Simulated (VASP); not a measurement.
The system is HfTe5Mo.

```xyz
7
Lattice="3.7000 0.0000 0.0000 -1.8500 3.2043 0.0000 0.0000 0.0000 16.9000" Properties=species:S:1:pos:R:3 pbc="T T T"
Hf    0.0000    0.0000    0.0000
Te    0.0000    2.1362    1.7576
Te    1.8500    1.0681   15.1424
Te    0.0000    0.0000    5.0531
Te    0.0000    0.0000    8.6528
Te    0.0000    2.1362   11.8976
Mo    0.0000    2.1362    6.8445
```

```yaml
Program: VASP 6.6.1
Task: relaxation of cell and atoms
Functional: PBE
Potentials_or_basis: VASP PAW PBE potentials, release 64 (Hf_pv, Te, Mo_sv)
Cutoff: 500 eV
k_mesh: 5 × 5 × 1
Occupations: gaussian, width 0.2 eV
Spin: no spin polarisation
```

At the start: pressure 1.4 GPa; volume 28.62 Å³/atom.

Question: How do energy, volume and symmetry change on relaxing?

Answer: Over 23 steps the energy falls by 39.8 meV/atom and the volume is 28.11 Å³/atom (-1.8 %); space group P3m1 (No. 156, to 0.1 Å) before and after.

Step by step:
| step | energy change (eV) | largest force (eV/Å) | pressure (GPa) | volume (Å³) |
| --- | --- | --- | --- | --- |
| 1 | 0.0000 | 1.5045 | 1.44 | 200.36 |
| 2 | -0.1426 | 0.7909 | -1.99 | 207.94 |
| 3 | -0.1434 | 0.7760 | -1.75 | 207.35 |
| 4 | -0.2355 | 0.2355 | -0.16 | 201.84 |
| 5 | -0.2364 | 0.2775 | 0.04 | 201.26 |
| 6 | -0.2458 | 0.1685 | -0.16 | 200.72 |
| 7 | -0.2488 | 0.1406 | -0.37 | 200.13 |
| 8 | -0.2508 | 0.1569 | 0.39 | 197.42 |
| 9 | -0.2515 | 0.1230 | 0.13 | 198.31 |
| 10 | -0.2541 | 0.0854 | 0.06 | 198.23 |
| 11 | -0.2562 | 0.3037 | -0.16 | 197.99 |
| 12 | -0.2564 | 0.2457 | -0.11 | 198.05 |
| 13 | -0.2578 | 0.2344 | -0.06 | 197.89 |
| 14 | -0.2613 | 0.1998 | 0.07 | 197.42 |
| 15 | -0.2656 | 0.2463 | 0.36 | 196.47 |
| 16 | -0.2625 | 0.4299 | 0.97 | 194.58 |
| 17 | -0.2664 | 0.3005 | 0.54 | 195.91 |
| 18 | -0.2684 | 0.2787 | 0.46 | 196.06 |
| 19 | -0.2730 | 0.2142 | 0.22 | 196.50 |
| 20 | -0.2755 | 0.2267 | -0.23 | 197.39 |
| 21 | -0.2757 | 0.2042 | -0.14 | 197.21 |
| 22 | -0.2773 | 0.1447 | -0.07 | 197.06 |
| 23 | -0.2789 | 0.0613 | 0.08 | 196.75 |

Final structure:
```
Hf Te Mo
1.0
     3.66608    0.00000    0.00000
    -1.83304    3.17492    0.00000
     0.00000    0.00000   16.90389
Hf Te Mo
1 5 1
Direct
  0.00000 0.00000 0.99157
  0.33333 0.66667 0.10504
  0.66667 0.33333 0.87805
  0.00000 0.00000 0.30827
  0.00000 0.00000 0.51752
  0.33333 0.66667 0.70679
  0.33333 0.66667 0.41275
```

Caveat: the k points lie up to 0.40 Å⁻¹ apart in the final cell, too coarse for converged energies and pressures of a metal; this functional lacks dispersion, which binds layers or chains, so the pressure and a relaxed spacing across them are unreliable; the relaxation stopped at a loose force limit of 0.08 eV/Å, so its end isn't a converged minimum.

The PBE cell relaxation behind this (7 atoms in its input) took 21 min of wall time on one MPI rank of AMD EPYC 7R43 (Zen 3). Launch command: `mpirun -np 1 vasp_std > vasp.out`. The host was shared, so the time is rough.
